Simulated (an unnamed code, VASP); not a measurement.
## One calculation of Bi, two programs

```xyz
2
Lattice="3.4325 0.0000 -0.0204 0.0000 3.3796 0.0000 -0.1259 0.0000 6.7079" Properties=species:S:1:pos:R:3 pbc="T T T"
Bi    1.5358    0.0000    1.5664
Bi    1.7708    0.0000    5.1211
```

Alike in both runs: task single point; functional PBE; k mesh 14 × 14 × 8; occupations gaussian, width 0.1 eV; no spin polarisation.

|  | VASP | unnamed code |
| --- | --- | --- |
| version | VASP 6.6.1 | unnamed code |
| potentials or method | VASP PAW PBE potentials, release 64 (Bi_d) | scalar-relativistic, plane waves, PAW |
| plane-wave cutoff (eV) | 500 | 420 |
| valence electrons in the cell | 30 | 30 |

|  | VASP | unnamed code | unnamed code less VASP |
| --- | --- | --- | --- |
| gap on the k mesh at the Fermi level (eV) | none | none | - |
| pressure (GPa) | -3.2 | -3.2 | +0.05 |
| traceless stress, the component that is largest in VASP (GPa) | -1.15 | -1.15 | +0.001 |
| rms of the force components (eV/Å) | 0.013 | 0.012 | -0.0009 |

Atom by atom the forces differ by 0.002 eV/Å (rms over components). A gap of «none» marks a metal or a gap that the smearing closes. The functional is the same, so the differences come from potentials, cutoffs and numerics.

Spin-orbit coupling is off throughout.

Time and hardware:

|  | VASP | unnamed code |
| --- | --- | --- |
| wall time | not given | 62 s |
| run on | 1 core | 1 thread |
| processor | virtual AMD Turin | not recorded |
| launch command | `mpirun -np 1 vasp_std > vasp.out` | `dft run input.yaml --threads 1 --pin off --max-ram 1331MiB --backend cpu --events-out ev --progress --plain --runs-dir out` |

Each time is that of a single run on a shared host, so it is rough. A time includes anything else that the run computed. The unnamed code was a development build.
